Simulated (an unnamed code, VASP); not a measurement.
In3TeMo3: VASP beside the unnamed code

```
CELL_PARAMETERS angstrom
5.65888 0.00000 0.00000
-2.82944 4.90074 0.00000
0.00000 0.00000 5.38337
ATOMIC_POSITIONS crystal
In 0.33333 0.66667 0.00028
In 0.66667 0.33333 0.99972
In 0.00000 0.00000 0.50000
Te 0.00000 0.00000 0.00000
Mo 0.50000 0.00000 0.50000
Mo 0.00000 0.50000 0.50000
Mo 0.50000 0.50000 0.50000
```

Alike in both runs: functional PBE; k mesh 3 × 3 × 3; occupations gaussian, width 0.2 eV; no spin polarisation.

The unnamed code relaxed the structure, and its values are those at the end. VASP's run is a single point on that final structure, the one shown.

```csv
,VASP,unnamed code
version,VASP 6.6.1,unnamed code
potentials or method,"VASP PAW PBE potentials, release 64 (In_d, Te, Mo_sv)","scalar-relativistic, plane waves, PAW"
plane-wave cutoff (eV),500,420
valence electrons in the cell,87,97
```

```csv
,VASP,unnamed code,unnamed code less VASP
gap on the k mesh at the Fermi level (eV),none,none,-
pressure (GPa),0.2,0.1,-0.10
```

A gap of «none» marks a metal or a gap that the smearing closes. VASP's potentials hold 87 valence electrons a cell and the unnamed code's 97, so a difference there can come from the potentials and not from the codes.

The k mesh is coarse, so the values compare programs but aren't converged. Neither program's run includes spin-orbit coupling.

Cost of the runs:

- unnamed code: 47 s of wall time on 1 thread of an Arm Neoverse V2, started by `dft run input.yaml --threads 1 --pin off --max-ram 2560MiB --backend cpu --events-out ev --progress --plain --runs-dir out`.

Each run was timed once on a host shared with other jobs, which can slow it. The unnamed code's time covers its whole relaxation, of 8 steps. The unnamed code was a development build. These times show the scale of the cost.
